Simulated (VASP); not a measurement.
# Mg33O32 (a cell with a defect) in VASP: single point with PBEsol

Aim: the single point of Mg33O32 (a cell with a defect) with PBEsol.

Program: VASP 6.6.1. These are calculated values, not measurements. Logs are shortened: lines on timing, memory, paths and dates and some standing lists are left out, and cuts for length are marked.

### 1 The cell of the first run

The cell holds a defect, 65 atoms: a = 8.429 Å, b = 8.429 Å, c = 8.429 Å, α = 90.00°, β = 90.00°, γ = 90.00°.

### 2 Single point, PBEsol

The input, INCAR:

```
SYSTEM = Mg33O32
PREC = Accurate ; ENCUT = 520
EDIFF = 1E-6 ; ISMEAR = -1
SIGMA = 0.05 ; LREAL = Auto
LASPH = .TRUE. ; NELM = 60
ALGO = Normal ; ISIF = 2
LWAVE = .FALSE. ; LCHARG = .FALSE.
GGA = PS ; NBANDS = 167
ISYM = 0
```

The input, KPOINTS:

```
Automatic mesh
0
Gamma
  1 1 1
  0.25 0.25 0.25
```

The input, POSCAR:

```
Mg33O32
1.0
    8.4288080000      0.0000000000      0.0000000000
    0.0000000000      8.4288080000      0.0000000000
    0.0000000000      0.0000000000      8.4288080000
O Mg
32 33
Direct
    0.2494100000      0.0002780000      0.0000030000
    0.2527690000      0.9921720000      0.5034270000
    0.2529090000      0.5035990000      0.9917470000
    0.2538790000      0.5044290000      0.5052630000
    0.7493010000      0.0000400000      0.9998110000
    0.7496440000      0.0003800000      0.4999540000
    0.7495340000      0.5001250000      0.9999930000
    0.7413980000      0.5034830000      0.5034360000
    0.9965860000      0.2472720000      0.9928090000
    0.9965900000      0.2471580000      0.5024340000
    0.9999240000      0.7505980000      0.0002360000
    0.9963640000      0.7580470000      0.5033420000
    0.4998490000      0.2506470000      0.0002510000
    0.5072910000      0.2470730000      0.5033410000
    0.5000890000      0.7508210000      0.9997170000
    0.4998670000      0.7506100000      0.4998420000
    0.9965610000      0.9928330000      0.2471990000
    0.9999110000      0.0005280000      0.7502930000
    0.9952230000      0.5030060000      0.2464280000
    0.9963420000      0.5034330000      0.7580590000
    0.4998950000      0.0004830000      0.2504720000
    0.5001300000      0.9998990000      0.7506130000
    0.5076870000      0.5035140000      0.2468690000
    0.4999710000      0.5000330000      0.7504230000
    0.2521480000      0.2460470000      0.2466250000
    0.2527150000      0.2470400000      0.7580020000
    0.2528110000      0.7583910000      0.2468790000
    0.2493110000      0.7506950000      0.7504040000
    0.7421370000      0.2472650000      0.2472110000
    0.7498170000      0.2506380000      0.7502840000
    0.7497260000      0.7506480000      0.2504730000
    0.7491800000      0.7508440000      0.7506070000
    0.9989610000      0.9948900000      0.9946730000
    0.9990730000      0.9998800000      0.5007730000
    0.9989620000      0.5009680000      0.9997460000
    0.9671440000      0.5318550000      0.5320140000
    0.4998880000      0.0002990000      0.0000560000
    0.5055930000      0.9945220000      0.5007770000
    0.5058460000      0.5009020000      0.9940490000
    0.5000380000      0.5009780000      0.5009070000
    0.2502330000      0.2496890000      0.9997580000
    0.2810280000      0.2180120000      0.5318830000
    0.2501750000      0.7565640000      0.9940530000
    0.2502460000      0.7507260000      0.5008730000
    0.7441770000      0.2496920000      0.9946830000
    0.7491930000      0.2497890000      0.5007700000
    0.7495620000      0.7506170000      0.0000620000
    0.7437550000      0.7563650000      0.5007700000
    0.2502700000      0.9997940000      0.2495580000
    0.2502260000      0.9944800000      0.7561210000
    0.2821040000      0.5327910000      0.2170010000
    0.2503150000      0.5010130000      0.7507460000
    0.7441450000      0.9948880000      0.2495120000
    0.7495670000      0.0002880000      0.7503860000
    0.7490740000      0.5010030000      0.2495570000
    0.7437220000      0.5009470000      0.7561710000
    0.9691910000      0.2198730000      0.2199590000
    0.9990780000      0.2497750000      0.7506120000
    0.9989720000      0.7507140000      0.2495910000
    0.9989540000      0.7563170000      0.7560980000
    0.4999940000      0.2497170000      0.2496160000
    0.5055720000      0.2496610000      0.7560680000
    0.5057910000      0.7565310000      0.2495490000
    0.4998150000      0.7505570000      0.7503130000
    0.1264660000      0.3774180000      0.3757190000
```

Potentials or basis: VASP PAW PBE potentials, release 64 (O, Mg).

Launch:

```sh
> cat potpaw_PBE.64/O/POTCAR potpaw_PBE.64/Mg/POTCAR > POTCAR
> mpirun -np 1 vasp_std > vasp.out
```

OUTCAR:

```text
SYSTEM = Mg33O32
   PREC = Accurate
   ENCUT = 520
   EDIFF = 1E-6
   ISMEAR = -1
   LREAL = Auto
   LASPH = .TRUE.
   NELM = 60
   ISIF = 2
   GGA = PS
   ISYM = 0

 ion  position               nearest neighbor table
   1  0.249  0.000  0.000-  43 2.05  50 2.06  41 2.10  49 2.10  37 2.11  33 2.11
   2  0.253  0.992  0.503-  42 1.93  44 2.04  50 2.13  38 2.13  34 2.14  49 2.14
   3  0.253  0.504  0.992-  51 1.93  52 2.03  39 2.13  43 2.13  41 2.14  35 2.14
   4  0.254  0.504  0.505-  65 1.87  52 2.07  40 2.08  44 2.08  42 2.44  36 2.44  51 2.45
   5  0.749  0.000  1.000-  37 2.10  47 2.10  54 2.10  45 2.11  33 2.11  53 2.11
   6  0.750  0.000  0.500-  48 2.06  38 2.06  46 2.10  34 2.10  54 2.11  53 2.11
   7  0.750  0.500  1.000-  39 2.05  56 2.06  35 2.10  55 2.10  47 2.11  45 2.11
   8  0.741  0.503  0.503-  36 1.93  40 2.03  56 2.13  48 2.13  46 2.14  55 2.14
   9  0.997  0.247  0.993-  57 1.94  58 2.04  33 2.13  45 2.13  41 2.14  35 2.14
  10  0.997  0.247  0.502-  65 1.88  34 2.08  46 2.09  58 2.09  57 2.40  42 2.42  36 2.43
  11  1.000  0.751  0.000-  60 2.06  33 2.06  59 2.10  35 2.10  47 2.11  43 2.11
  12  0.996  0.758  0.503-  36 1.94  34 2.04  48 2.13  60 2.13  59 2.14  44 2.14
  13  0.500  0.251  0.000-  62 2.06  45 2.06  61 2.10  41 2.10  37 2.11  39 2.11
  14  0.507  0.247  0.503-  42 1.94  46 2.04  38 2.13  62 2.13  61 2.14  40 2.14
  15  0.500  0.751  1.000-  64 2.10  47 2.10  37 2.10  63 2.11  43 2.11  39 2.11
  16  0.500  0.751  0.500-  48 2.06  38 2.06  44 2.10  40 2.10  63 2.11  64 2.11
  17  0.997  0.993  0.247-  57 1.94  59 2.04  53 2.13  33 2.13  34 2.14  49 2.14
[... 67 lines left out ...]
  59  0.999  0.751  0.250-  17 2.04  19 2.09  31 2.10  11 2.10  12 2.14  27 2.14  47 2.97  53 2.97
                            33 2.98  35 2.98  55 2.98  34 2.98  49 2.98  44 3.00  48 3.02  43 3.02
  60  0.999  0.756  0.756-  11 2.06  18 2.06  32 2.11  28 2.11  12 2.13  20 2.13  36 2.69  33 2.84
                            43 2.92  50 2.92  47 2.94  54 2.94  34 2.97  35 2.97  44 3.02  52 3.02
  61  0.500  0.250  0.250-  29 2.04  25 2.09  21 2.10  13 2.10  14 2.14  23 2.14  37 2.97  53 2.97
                            45 2.98  41 2.98  49 2.98  46 2.98  55 2.98  40 3.00  38 3.02  39 3.02
  62  0.506  0.250  0.756-  13 2.06  30 2.06  22 2.11  24 2.11  14 2.13  26 2.13  42 2.69  45 2.84
                            39 2.92  56 2.92  37 2.94  54 2.94  46 2.97  41 2.98  40 3.02  52 3.02
  63  0.506  0.757  0.250-  31 2.06  21 2.06  15 2.11  16 2.11  27 2.13  23 2.13  51 2.68  53 2.84
                            48 2.92  38 2.92  47 2.94  37 2.94  49 2.97  55 2.97  44 3.02  40 3.02
  64  0.500  0.751  0.750-  22 2.10  32 2.10  15 2.10  16 2.11  28 2.11  24 2.11  43 2.94  39 2.94
                            48 2.94  38 2.94  50 2.94  56 2.94  40 2.97  44 2.97  52 2.97  54 2.98
  65  0.126  0.377  0.376-   4 1.87  19 1.88  25 1.88  10 1.88  51 2.29  36 2.29  42 2.29  57 2.29
                            44 3.48  40 3.48  52 3.49  59 3.49  61 3.49  35 3.50  41 3.51  58 3.51

IMPORTANT INFORMATION: All symmetrisations will be switched off!
NOSYMM: (Re-)initialisation of all symmetry stuff for point group C_1.

----------------------------------------------------------------------------------------

                                     Primitive cell

[... 214 lines left out ...]
     AMIX     =   0.40;   BMIX     =  1.00
     AMIX_MAG =   1.60;   BMIX_MAG =  1.00
  volume/ion in A,a.u.               =       9.21        62.17
  Fermi-wavevector in a.u.,A,eV,Ry     =   1.236465  2.336580 20.801216  1.528846
  Thomas-Fermi vector in A             =   2.371073
   LORBIT       =      0    0 simple, 1 ext, 2 COOP (PROOUT), +10 PAW based schemes
   GGA     = PS    functional components
   LHFCALC =     F    Hartree Fock is set to
   AEXX    =    0.0000 exact exchange contribution
   IVDW    =     0    specifies the selected vdW correction
   LEPSILON=     F    determine dielectric tensor
   LRPA    =     F    only Hartree local field effects (RPA)
 non-spin polarized calculation
  energy-cutoff  :      520.00
  volume of cell :      598.82
 maximum number of plane-waves:     16125
 NGX is ok and might be reduce to    64

 number of electron     257.9999967 magnetization

 Free energy of the ion-electron system (eV)
  ---------------------------------------------------
  ext. energy  EPLUGINS =         0.00000000
  ---------------------------------------------------
  free energy    TOTEN  =      -391.20412001 eV

  energy without entropy =     -391.20411187  energy(sigma->0) =     -391.20411594

 E-fermi :   9.0612     XC(G=0): -11.3915

 val. band max:        8.4250835290   @ k =  -0.2500  -0.2500   0.2500
 cond. band min:       9.6885613878   @ k =  -0.2500  -0.2500   0.2500
 fundamental gap:      1.2634778589
 Fermi energy:         9.0611820272

 k-point     1 :       0.2500    0.2500    0.2500
  band No.  band energies     occupation
      1     -13.9225      2.00000
      2     -13.5359      2.00000
      3     -13.5325      2.00000
      4     -13.5312      2.00000
      5     -13.2274      2.00000
      6     -13.2165      2.00000
[... 565 lines left out ...]
    140      11.5282      0.00000
    141      11.6792      0.00000
 [bands above 141 left out]

------------------------ aborting loop because EDIFF is reached ----------------------------------------

  FORCE on cell =-STRESS in cart. coord.  units (eV):
  Direction    XX          YY          ZZ          XY          YZ          ZX
  --------------------------------------------------------------------------------------
  -------------------------------------------------------------------------------------
  Total       37.1569571     37.1259274     37.2271393      0.0268207     -0.0372701     -0.0317810
  in kB       99.4150741     99.3320528     99.6028494      0.0717600     -0.0997177     -0.0850315
  external PRESSURE =      99.4499921 kB  Pullay stress =       0.0000000 kB

 VOLUME and BASIS-vectors are now :
 -----------------------------------------------------------------------------
  energy-cutoff  :      520.00
  volume of cell :      598.82
      direct lattice vectors                 reciprocal lattice vectors
     8.428808000  0.000000000  0.000000000     0.118640738  0.000000000  0.000000000
     0.000000000  8.428808000  0.000000000     0.000000000  0.118640738  0.000000000
     0.000000000  0.000000000  8.428808000     0.000000000  0.000000000  0.118640738

 POSITION                                       TOTAL-FORCE (eV/Angst)
 -----------------------------------------------------------------------------------
      2.10223      0.00234      0.00003        -0.004495      0.010066      0.006545
      2.13054      8.36283      4.24329        -0.008000     -0.007608     -0.007860
      2.13172      4.24474      8.35925        -0.011123     -0.010838     -0.008779
      2.13990      4.25174      4.25876         0.051340      0.051279      0.050785
      6.31571      0.00034      8.42721        -0.010863     -0.005965     -0.008654
      6.31861      0.00320      4.21402         0.005423      0.007710      0.000892
[... 57 lines left out ...]
      4.21284      6.32630      6.32424        -0.002105     -0.004293     -0.002873
      1.06596      3.18118      3.16686        -0.021776     -0.019641     -0.028780
 -----------------------------------------------------------------------------------
    total drift:                               -0.036948      0.042954      0.025521

  FREE ENERGIE OF THE ION-ELECTRON SYSTEM (eV)
  ---------------------------------------------------
  free  energy   TOTEN  =      -391.2041200066 eV

  energy  without entropy=     -391.2041118666  energy(sigma->0) =     -391.20411594
```

Run time: 17 min. Hardware: 1 thread of Intel Xeon Platinum 8375C at 2.90GHz (Ice Lake), shared host; peak memory 0.69 GiB.

Results:

```
Free energy            : -391.2041 eV
Pressure               : 9.9 GPa
Largest force          : 0.089 eV/Å
Band gap on the k mesh : 1.26 eV
```

Forces in eV/Å, atoms in the order of the input:
```
O   -0.004  0.010  0.007
O   -0.008 -0.008 -0.008
O   -0.011 -0.011 -0.009
O    0.051  0.051  0.051
O   -0.011 -0.006 -0.009
O    0.005  0.008  0.001
O    0.007  0.000  0.007
O   -0.007 -0.011 -0.010
O    0.003  0.005 -0.001
O   -0.026 -0.026  0.023
O   -0.002 -0.001 -0.002
O    0.001  0.014 -0.004
O   -0.006  0.003 -0.003
O    0.015  0.000 -0.005
O    0.004  0.008  0.006
O   -0.001  0.004 -0.001
O    0.002  0.000  0.006
O   -0.002  0.001 -0.003
O   -0.017  0.012 -0.015
O    0.001 -0.007  0.013
O   -0.005 -0.001  0.001
O    0.003  0.009  0.006
O    0.014 -0.005  0.002
O   -0.003 -0.001 -0.002
O    0.022 -0.025 -0.021
O   -0.005 -0.003  0.016
O   -0.004  0.015 -0.001
O   -0.004  0.000  0.001
O   -0.001  0.000  0.001
O   -0.004  0.003 -0.003
O   -0.006  0.001  0.002
O    0.006  0.005  0.005
Mg   0.005  0.006  0.007
Mg  -0.006 -0.016 -0.004
Mg  -0.005 -0.004 -0.014
Mg   0.009  0.019  0.016
Mg  -0.002 -0.002 -0.001
Mg   0.002 -0.001  0.001
Mg   0.003  0.001 -0.001
Mg  -0.004  0.001  0.000
Mg  -0.002 -0.006 -0.014
Mg   0.019  0.006  0.014
Mg   0.003  0.003 -0.001
Mg   0.003 -0.005  0.002
Mg   0.007  0.004  0.007
Mg  -0.016 -0.007 -0.004
Mg  -0.001 -0.003 -0.001
Mg   0.000  0.001  0.001
Mg  -0.003 -0.015 -0.006
Mg   0.003 -0.001  0.002
Mg   0.020  0.019  0.006
Mg   0.003  0.003 -0.003
Mg   0.007  0.006  0.004
Mg  -0.001 -0.002 -0.003
Mg  -0.014 -0.004 -0.008
Mg   0.000  0.002  0.001
Mg  -0.027 -0.030 -0.032
Mg   0.004  0.004  0.007
Mg   0.005  0.004  0.004
Mg   0.008 -0.005 -0.005
Mg   0.005  0.004  0.004
Mg  -0.004  0.006 -0.005
Mg  -0.004 -0.005  0.006
Mg  -0.002 -0.004 -0.003
Mg  -0.022 -0.020 -0.029
```

Caveat: the PAW data sets were made with another functional, which shifts forces and pressure a little.
